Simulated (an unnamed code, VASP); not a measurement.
**KTaO3: VASP beside the unnamed code**

The input INCAR:

```
SYSTEM = KTaO3
  PREC = Accurate
  ENCUT = 1340
  EDIFF = 1E-6
  ISMEAR = -1
  SIGMA = 0.05
  LREAL = .False.
  LASPH = .True.
  NELM = 200
  ALGO = Normal
  ISIF = 2
  LWAVE = .False.
  LCHARG = .True.
  LMAXMIX = 4
  LDAU = .True.
  LDAUTYPE = 2
  LDAUL = 2 -1 -1
  LDAUU = 2 0 0
  LDAUJ = 0 0 0
  LDAUPRINT = 1
  GGA = PS
  LELF = .True.
  LVHAR = .True.
  NBANDS = 28
  GGA_COMPAT = .False.
```

Contents of KPOINTS:

```
regular mesh
0
Gamma
  7 7 7
  0 0 0
```

POSCAR

```
KTaO3
1.0
    3.9883000000      0.0000000000      0.0000000000
    0.0000000000      3.9883000000      0.0000000000
    0.0000000000      0.0000000000      3.9883000000
Ta K O
1 1 3
Direct
    0.0000000000      0.0000000000      0.0000000000
    0.5000000000      0.5000000000      0.5000000000
    0.0000000000      0.0000000000      0.5000000000
    0.0000000000      0.5000000000      0.0000000000
    0.5000000000      0.0000000000      0.0000000000
```

File input.yaml:

```yaml
crystal:
  lattice:
    - [3.9883, 0.0, 0.0]
    - [0.0, 3.9883, 0.0]
    - [0.0, 0.0, 3.9883]
  atoms:
    - { symbol: Ta, position: [0.0, 0.0, 0.0] }
    - { symbol: K, position: [0.5, 0.5, 0.5] }
    - { symbol: O, position: [0.0, 0.0, 0.5] }
    - { symbol: O, position: [0.0, 0.5, 0.0] }
    - { symbol: O, position: [0.5, 0.0, 0.0] }
hamiltonian:
  xc: pbesol
  pseudopotentials: { kind: paw }
  hubbard: { sites: [{ species: Ta, l: d, u_eff: 2.0 }] }
kpoints:
  mp_grid: { grid: [7, 7, 7] }
scf:
  occupations: { method: fermi_dirac, width: 0.05 }
  n_extra_bands: 12
output:
  forces: true
  stress: true
  eigenvalues: true
  dos: { projected: true, de: 0.05, nscf_kmesh: { grid: [11, 11, 11] } }
```

Alike in both runs: functional PBEsol; k mesh 7 × 7 × 7; occupations fermi-dirac, width 0.05 eV; no spin polarisation; Hubbard terms Ta d U = 2.0 eV.

|  | VASP | unnamed code |
| --- | --- | --- |
| version | VASP 6.6.1 | unnamed code |
| potentials or method | VASP PAW PBE potentials, release 64 (Ta_sv_GW, K_sv, O_h) | unnamed-code PAW |
| plane-wave cutoff (eV) | 1340 | 420 |
| valence electrons in the cell | 40 | 40 |
| task | single point | projected density of states |

```csv
,VASP,unnamed code,unnamed code less VASP
gap on the k mesh at the Fermi level (eV),2.45,2.42,-0.027
least direct gap on the mesh (eV),3.03,3.00,-0.034
pressure (GPa),1.7,0.1,-1.67
```

VASP's potentials were made for PBE, not for PBEsol. The programs project onto different local orbitals, so the same U acts differently, and such runs can settle in different states.

Spin-orbit coupling is off throughout. Noted on the unnamed code's run: odd divisions of the mesh miss points on the zone boundary, where band edges often lie, so the gap on the mesh can be too wide.

How long it took:

- unnamed code: 6.5 s of wall time on 1 thread of an Intel Xeon at 2.3 GHz, started by `dft run input.yaml --threads 1 --pin off --max-ram 3584MiB --backend cpu --events-out ev --progress --plain --runs-dir out`.

Each run was timed once on a host shared with other jobs, which can slow it. A time includes anything else that the run computed. The unnamed code was a development build. These times show the scale of the cost.
